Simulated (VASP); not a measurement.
A run of VASP 6.6.1 is set up as follows.

File INCAR:

```
  ALGO = Normal
  EDIFF = 1E-6
  ENCUT = 520
  GGA = PE
  GGA_COMPAT = F
  ISIF = 2
  ISMEAR = 0
  LASPH = T
  LCHARG = F
  LREAL = Auto
  LWAVE = F
  NBANDS = 80
  NELM = 120
  NELMDL = -8
  PREC = Accurate
  SIGMA = 0.05
```

The input KPOINTS:

```
k-points
0
Gamma
  2 2 1
```

The input POSCAR:

```
Si5H2F
1.0
    7.6791800000      0.0000000000      0.0000000000
    0.0000000000      7.6791800000      0.0000000000
    0.0000000000      0.0000000000     18.7980200000
H Si F
8 20 4
Direct
    0.4093920184      0.0000000000      0.0531970920
    0.0906079816      0.0000000000      0.0531970920
    0.9093920184      0.0000000000      0.0531970920
    0.5906079816      0.0000000000      0.0531970920
    0.4093920184      0.5000000000      0.0531970920
    0.0906079816      0.5000000000      0.0531970920
    0.9093920184      0.5000000000      0.0531970920
    0.5906079816      0.5000000000      0.0531970920
    0.2500000000      0.0000000000      0.0992391752
    0.7500000000      0.0000000000      0.0992391752
    0.2500000000      0.5000000000      0.0992391752
    0.7500000000      0.5000000000      0.0992391752
    0.2365325464      0.2501354311      0.1710936045
    0.7406954909      0.2481284460      0.1704769970
    0.2641076261      0.7525651176      0.1713563450
    0.7553098117      0.7503417032      0.1722656429
   -0.0149613631      0.2416876542      0.2456521485
    0.4885069760      0.2551907886      0.2427826973
    0.0134278660      0.7536639329      0.2411578985
    0.5108479030      0.7715789967      0.2487444954
    0.0193824080     -0.0111359546      0.3219904011
    0.5725582679      0.0226478608      0.3238937931
   -0.0030590506      0.5021116838      0.3134163066
    0.4954353199      0.5092063215      0.3133703443
    0.2910913665      0.1115526658      0.3496042136
    0.8862632469      0.2061483127      0.4084967991
    0.2487356723      0.4125963970      0.3750432758
    0.7436208033      0.4708957206      0.3835528423
    0.9440488438     -0.1341037715      0.3872853630
    0.2512631557      0.4615596978      0.4600664857
    0.7349227391      0.5992044724      0.4528541836
    0.8763090590      0.1704907295      0.4929538856
```

Potentials or basis: VASP PAW PBE potentials, release 64 (H, Si, F).

Launch:

```sh
$ cat potpaw_PBE.64/H/POTCAR potpaw_PBE.64/Si/POTCAR potpaw_PBE.64/F/POTCAR > POTCAR
$ mpirun -np 1 vasp_std > vasp.out
```

Task: Estimate the band gap on the k mesh.

Result: 0.81 eV (least direct gap 0.89 eV).

Task: Predict the largest force.

Result: 0.855 eV/Å.

Forces in eV/Å, atoms in the order of the input:
```
H   -0.608  0.112 -0.023
H    0.601 -0.079 -0.010
H   -0.588  0.075  0.011
H    0.619 -0.085 -0.032
H   -0.621 -0.107 -0.029
H    0.591  0.169  0.023
H   -0.599 -0.050  0.018
H    0.612  0.057 -0.013
Si   0.056  0.074 -0.051
Si  -0.088 -0.191 -0.043
Si   0.210  0.048  0.083
Si  -0.104  0.075  0.125
Si  -0.080 -0.016 -0.015
Si   0.053 -0.014 -0.020
Si  -0.031  0.063  0.014
Si   0.031 -0.005 -0.014
Si   0.111  0.055 -0.179
Si   0.010  0.024  0.000
Si  -0.045 -0.034 -0.024
Si   0.067 -0.040 -0.011
Si   0.336  0.567 -0.307
Si   0.026  0.068  0.156
Si  -0.080  0.005  0.018
Si  -0.013  0.009  0.054
Si   0.029  0.004 -0.145
Si  -0.425 -0.071 -0.437
Si  -0.023  0.123  0.222
Si   0.228  0.164 -0.033
F   -0.216 -0.497  0.661
F   -0.015 -0.063 -0.184
F   -0.007 -0.200 -0.073
F   -0.035 -0.242  0.257
```

Timing: the PBE single point behind this (32 atoms in its input) took 36 min (wall time) on one MPI rank of Intel Xeon 8259CL. The host was shared with other jobs.
